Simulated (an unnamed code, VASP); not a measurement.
## ZnCu3: VASP beside the unnamed code

```
Zn Cu
1.0
     4.59864    0.00000    0.00000
     0.00000    4.59864    0.00000
     0.00000    0.00000    4.59864
Zn Cu
2 6
Direct
  0.00000 0.00000 0.00000
  0.50000 0.50000 0.50000
  0.00000 0.50000 0.25000
  0.00000 0.50000 0.75000
  0.25000 0.00000 0.50000
  0.75000 0.00000 0.50000
  0.50000 0.75000 0.00000
  0.50000 0.25000 0.00000
```

Alike in both runs: task single point; functional PBE; k mesh 4 × 4 × 4; occupations gaussian, width 0.1 eV; no spin polarisation.

|  | VASP | unnamed code |
| --- | --- | --- |
| version | VASP 6.6.1 | unnamed code |
| potentials or method | VASP PAW PBE potentials, release 64 (Zn, Cu), cutoff 600 eV | scalar-relativistic, plane waves, PAW |
| valence electrons in the cell | 90 | 138 |

```tsv
	VASP	unnamed code	unnamed code less VASP
gap on the k mesh at the Fermi level (eV)	none	none	-
pressure (GPa)	7.3	6.7	-0.53
```

A gap of «none» marks a metal or a gap that the smearing closes. VASP's potentials hold 90 valence electrons a cell and the unnamed code's 138, so a difference there can come from the potentials and not from the codes.

Time and hardware:

|  | VASP | unnamed code |
| --- | --- | --- |
| wall time | not given | 9.5 s |
| run on | 1 core | 1 thread |
| processor | Intel Xeon Platinum 8375C (Ice Lake) | not recorded |
| launch command | `mpirun -np 1 vasp_std > vasp.out` | `dft run input.yaml --threads 1 --pin off --max-ram 2560MiB --backend cpu --events-out ev --progress --plain --runs-dir out` |

Each run was timed once on a shared host, so it is rough. A time includes anything else that the run computed. The unnamed code was a development build. These times show the scale of the cost.
